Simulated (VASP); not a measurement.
The system is SrO.

```
Sr O
1.0
     4.27003    0.00000    0.00000
    -2.13501    3.69795    0.00000
     0.00000    0.00000    5.14446
Sr O
2 2
Direct
  0.33333 0.66667 0.25000
  0.66667 0.33333 0.75000
  0.66667 0.33333 0.25000
  0.33333 0.66667 0.75000
```

Base run:

```yaml
Program: VASP 6.6.1
Functional: r2SCAN
Potentials_or_basis: VASP PAW PBE potentials, release 64 (Sr_sv, O)
Cutoff: 520 eV
k_mesh: 6 × 6 × 4
Occupations: fermi-dirac, width 0.02 eV
Spin: no spin polarisation
```

Its results: band gap on the k mesh 3.02 eV; pressure 0.5 GPa.

Task: The run is repeated on the same cell with these changes: functional from r2SCAN to PBE; k mesh from 6 × 6 × 4 to 12 × 12 × 6. What comes out?

Result: Band gap on the k mesh 2.64 eV; pressure 1.7 GPa.

Several settings changed at once.

Caveats: the PAW data sets were made with another functional, which shifts forces and pressure a little (at least some runs).

A k mesh can miss the band edges.

Wall time of the runs with 4 atoms in the input: PBE single point, 44 s; r2SCAN single point, 51 s. They ran on one MPI rank of Intel Xeon 6975P-C (Granite Rapids). Launch command: `mpirun -np 1 vasp_std > vasp.out`. This isn't a like-for-like benchmark. The hosts were shared with other jobs, which can slow a run.
